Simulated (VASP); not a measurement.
# BeCdS4 (P2_1) in VASP: single point with PBE

Aim: the single point of BeCdS4 with PBE.

Everything below comes from runs of VASP 6.6.1. Logs are shortened: lines on timing, memory, paths and dates and some standing lists are left out, and cuts for length are marked.

## (1) The cell of the first run

It takes space group P2_1 (No. 4, monoclinic). Conventional cell: a = 5.667 Å, b = 6.340 Å, c = 6.352 Å, α = 90.00°, β = 90.73°, γ = 90.00°. Be (site symmetry 1) has 4 S at 2.10 to 2.31 Å within 2.8 Å. Cd (site symmetry 1) has 8 S at 2.56 to 3.43 Å within 3.5 Å. S (site symmetry 1) has 1 Be at 2.10 Å and 1 S at 2.11 Å and 1 Cd at 2.57 Å within 2.8 Å. Within 2.8 Å of S (site symmetry 1) lie 1 S at 2.11 Å and 1 Be at 2.11 Å and 1 Cd at 2.56 Å. Within 2.9 Å of S (site symmetry 1) lie 1 S at 2.12 Å and 1 Be at 2.23 Å and 2 Cd at 2.80 to 2.89 Å. Within 2.8 Å of S (site symmetry 1) lie 1 S at 2.12 Å and 1 Be at 2.31 Å and 2 Cd at 2.74 to 2.80 Å.

## (2) Single point, PBE

INCAR reads:

```
SYSTEM = BeCdS4
PREC     = Accurate       ! precision mode
ENCUT    = 630            ! plane-wave cutoff, eV
EDIFF    = 1E-6           ! SCF threshold, eV
ISMEAR   = 0              ! smearing method
SIGMA    = 0.1            ! smearing width, eV
LREAL    = .FALSE.        ! projectors in reciprocal space
LASPH    = .TRUE.         ! aspherical terms in the spheres
NELM     = 120            ! most SCF steps
ALGO     = Normal         ! electronic algorithm
ISIF     = 2              ! what is computed and relaxed
LWAVE    = .FALSE.        ! write WAVECAR
LCHARG   = .FALSE.        ! write CHGCAR
GGA      = PE             ! functional
NBANDS   = 58             ! bands
GGA_COMPAT= .FALSE.
```

KPOINTS reads:

```
Automatic mesh
0
G
  4 2 2
  0 0 0
```

POSCAR reads:

```
BeCdS4
1.0
    5.6668167984      0.0000000000      0.0277470874
    0.0000000000      6.3403086302      0.0000000000
   -0.1115522114      0.0000000000      6.3511199187
Be Cd S
2 2 8
Direct
    0.4606907478      0.5566061857      0.3128848065
    0.5393092522      0.0566061857      0.6871151935
    0.9968505552      0.9911927940      0.2548629463
    0.0031494448      0.4911927940      0.7451370537
    0.4222668117      0.5983455697      0.6391765595
    0.5856276846      0.3593079483      0.8209390952
    0.1347880579      0.4202131702      0.1663653759
    0.8664555937      0.5740113480      0.3383644679
    0.8652119421      0.9202131702      0.8336346241
    0.1335444063      0.0740113480      0.6616355321
    0.5777331883      0.0983455697      0.3608234405
    0.4143723154      0.8593079483      0.1790609048
```

Potentials or basis: VASP PAW PBE potentials, release 64 (Be, Cd_sv_GW, S).

The run is started by

```console
> cat potpaw_PBE.64/Be/POTCAR potpaw_PBE.64/Cd_sv_GW/POTCAR potpaw_PBE.64/S/POTCAR > POTCAR
> mpirun -np 1 vasp_std > vasp.out
```

OUTCAR:

```text
SYSTEM = BeCdS4
   PREC = Accurate
   ENCUT = 630
   EDIFF = 1E-6
   ISMEAR = 0
   LREAL = .FALSE.
   LASPH = .TRUE.
   NELM = 120
   ISIF = 2
   GGA = PE

 ion  position               nearest neighbor table
   1  0.461  0.557  0.313-   5 2.10  12 2.11   7 2.23   8 2.31
   2  0.539  0.057  0.687-  11 2.10   6 2.11   9 2.23  10 2.31
   3  0.997  0.991  0.255-  12 2.56  11 2.57
   4  0.003  0.491  0.745-   6 2.56   5 2.57
   5  0.422  0.598  0.639-   1 2.10   6 2.11   4 2.57
   6  0.586  0.359  0.821-   5 2.11   2 2.11   4 2.56
   7  0.135  0.420  0.166-   8 2.12   1 2.23
   8  0.866  0.574  0.338-   7 2.12   1 2.31
   9  0.865  0.920  0.834-  10 2.12   2 2.23
  10  0.134  0.074  0.662-   9 2.12   2 2.31
  11  0.578  0.098  0.361-   2 2.10  12 2.11   3 2.57
  12  0.414  0.859  0.179-  11 2.11   1 2.11   3 2.56

  LATTYP: Found a simple monoclinic cell.
 ALAT       =     5.6668847286
 B/A-ratio  =     1.1188349391
 C/A-ratio  =     1.1209156016
 COS(beta)  =    -0.0126656592

  Lattice vectors:

 A1 = (   5.6668167984,   0.0000000000,   0.0277470874)
 A2 = (   0.0000000000,   6.3403086302,   0.0000000000)
 A3 = (  -0.1115522114,   0.0000000000,   6.3511199187)

Analysis of symmetry for initial positions (statically):
=====================================================================
 Subroutine PRICEL returns:
 Original cell was already a primitive cell.

 Routine SETGRP: Setting up the symmetry group for a
 simple monoclinic supercell.

 Subroutine GETGRP returns: Found  2 space group operations
 (whereof  1 operations were pure point group operations)
 out of a pool of  4 trial point group operations.

The static configuration has the point symmetry C_1 .
 The point group associated with its full space group is C_2 .

Analysis of symmetry for dynamics (positions and initial velocities):
=====================================================================
 Subroutine PRICEL returns:
 Original cell was already a primitive cell.

 Routine SETGRP: Setting up the symmetry group for a
 simple monoclinic supercell.

 Subroutine GETGRP returns: Found  2 space group operations
 (whereof  1 operations were pure point group operations)
 out of a pool of  4 trial point group operations.

The dynamic configuration has the point symmetry C_1 .
 The point group associated with its full space group is C_2 .
[... 114 lines left out ...]
   POTIM  = 0.5000    time-step for ionic-motion
   TEBEG  =    0.0;   TEEND  =   0.0 temperature during run
   PSTRESS=    0.0 pullay stress
   NELECT =      92.0000    total number of electrons
   NUPDOWN=      -1.0000    fix difference up-down
   EMIN   =  10.00;   EMAX   =-10.00  energy-range for DOS
   EFERMI =   0.00;   METHOD = LEGACY
   ISMEAR =     0;   SIGMA  =   0.10  broadening in eV -4-tet -1-fermi 0-gaus
   EFERMI_NEDOS =   21; number of points for ismear=-14 and -15
   IALGO  =     38    algorithm
   IMIX   =      4    mixing-type and parameters
     AMIX     =   0.40;   BMIX     =  1.00
     AMIX_MAG =   1.60;   BMIX_MAG =  1.00
  volume/ion in A,a.u.               =      19.02       128.34
  Fermi-wavevector in a.u.,A,eV,Ry     =   1.209368  2.285374 19.899476  1.462570
  Thomas-Fermi vector in A             =   2.344947
   LORBIT       =      0    0 simple, 1 ext, 2 COOP (PROOUT), +10 PAW based schemes
   GGA     = PE    functional components
   LHFCALC =     F    Hartree Fock is set to
   AEXX    =    0.0000 exact exchange contribution
   IVDW    =     0    specifies the selected vdW correction
   LEPSILON=     F    determine dielectric tensor
   LRPA    =     F    only Hartree local field effects (RPA)
 non-spin polarized calculation
 Gauss-broadening in eV      SIGMA  =   0.10
  energy-cutoff  :      630.00
  volume of cell :      228.21
 maximum number of plane-waves:      8236
 NGX is ok and might be reduce to    48

 number of electron      92.0000007 magnetization

 Free energy of the ion-electron system (eV)
  ---------------------------------------------------
  ext. energy  EPLUGINS =         0.00000000
  ---------------------------------------------------
  free energy    TOTEN  =       -46.21403699 eV

  energy without entropy =      -46.21403699  energy(sigma->0) =      -46.21403699

 E-fermi :   5.1621     XC(G=0):  -9.7739

 val. band max:        4.6458814306   @ k =   0.5000   0.0000   0.0000
 cond. band min:       6.3962705466   @ k =   0.2500   0.0000   0.5000
 fundamental gap:      1.7503891160
 Fermi energy:         5.1621410789

 k-point     1 :       0.0000    0.0000    0.0000
  band No.  band energies     occupation
      1     -97.2481      2.00000
      2     -97.2481      2.00000
      3     -58.3257      2.00000
      4     -58.3257      2.00000
      5     -58.3125      2.00000
      6     -58.3124      2.00000
[... 721 lines left out ...]
     57       9.7997      0.00000
     58       9.7997      0.00000

------------------------ aborting loop because EDIFF is reached ----------------------------------------

  FORCE on cell =-STRESS in cart. coord.  units (eV):
  Direction    XX          YY          ZZ          XY          YZ          ZX
  --------------------------------------------------------------------------------------
  -------------------------------------------------------------------------------------
  Total       -0.4400285     -0.1705596     -0.1970603      0.0000000      0.0000000     -0.0122242
  in kB       -3.0892581     -1.1974281     -1.3834785      0.0000000      0.0000000     -0.0858209
  external PRESSURE =      -1.8900549 kB  Pullay stress =       0.0000000 kB

 VOLUME and BASIS-vectors are now :
 -----------------------------------------------------------------------------
  energy-cutoff  :      630.00
  volume of cell :      228.21
      direct lattice vectors                 reciprocal lattice vectors
     5.666816798  0.000000000  0.027747087     0.176450738  0.000000000  0.003099212
     0.000000000  6.340308630  0.000000000     0.000000000  0.157721029  0.000000000
    -0.111552211  0.000000000  6.351119919    -0.000770887  0.000000000  0.157439006

 POSITION                                       TOTAL-FORCE (eV/Angst)
 -----------------------------------------------------------------------------------
      2.57575      3.52906      1.99995        -0.010955      0.030177      0.012981
      2.97952      0.35890      4.37892         0.010955      0.030177     -0.012981
      5.62054      6.28447      1.64632         0.002124      0.001052      0.000766
     -0.06527      3.11431      4.73254        -0.002124      0.001052     -0.000766
      2.32161      3.79370      4.07120         0.043234     -0.096081      0.050824
      3.22707      2.27812      5.23013        -0.042899      0.079561     -0.034778
      0.74526      2.66428      1.06035        -0.091270      0.044745      0.041565
      4.87230      3.63941      2.17303         0.084539     -0.059453     -0.045830
      4.81000      5.83444      5.31852         0.091270      0.044745     -0.041565
      0.68296      0.46925      4.20583        -0.084539     -0.059453      0.045830
      3.23366      0.62354      2.30766        -0.043234     -0.096081     -0.050824
      2.32820      5.44828      1.14873         0.042899      0.079561      0.034778
 -----------------------------------------------------------------------------------
    total drift:                                0.000000     -0.001546      0.000001

  FREE ENERGIE OF THE ION-ELECTRON SYSTEM (eV)
  ---------------------------------------------------
  free  energy   TOTEN  =       -46.2140369935 eV

  energy  without entropy=      -46.2140369935  energy(sigma->0) =      -46.21403699
```

Wall time 6.5 min (1 thread of Intel Xeon Platinum 8259CL at 2.50GHz (Skylake/Cascade Lake), shared host); peak memory 0.47 GiB.

Results:

- Free energy: -46.2140 eV
- Pressure: -0.2 GPa
- Largest force: 0.117 eV/Å
- Band gap on the k mesh: 1.75 eV (least direct gap 1.78 eV)

Forces in eV/Å, atoms in the order of the input:
```
Be  -0.011  0.030  0.013
Be   0.011  0.030 -0.013
Cd   0.002  0.001  0.001
Cd  -0.002  0.001 -0.001
S    0.043 -0.096  0.051
S   -0.043  0.080 -0.035
S   -0.091  0.045  0.042
S    0.085 -0.059 -0.046
S    0.091  0.045 -0.042
S   -0.085 -0.059  0.046
S   -0.043 -0.096 -0.051
S    0.043  0.080  0.035
```

Caveat: the k points lie up to 0.50 Å⁻¹ apart.
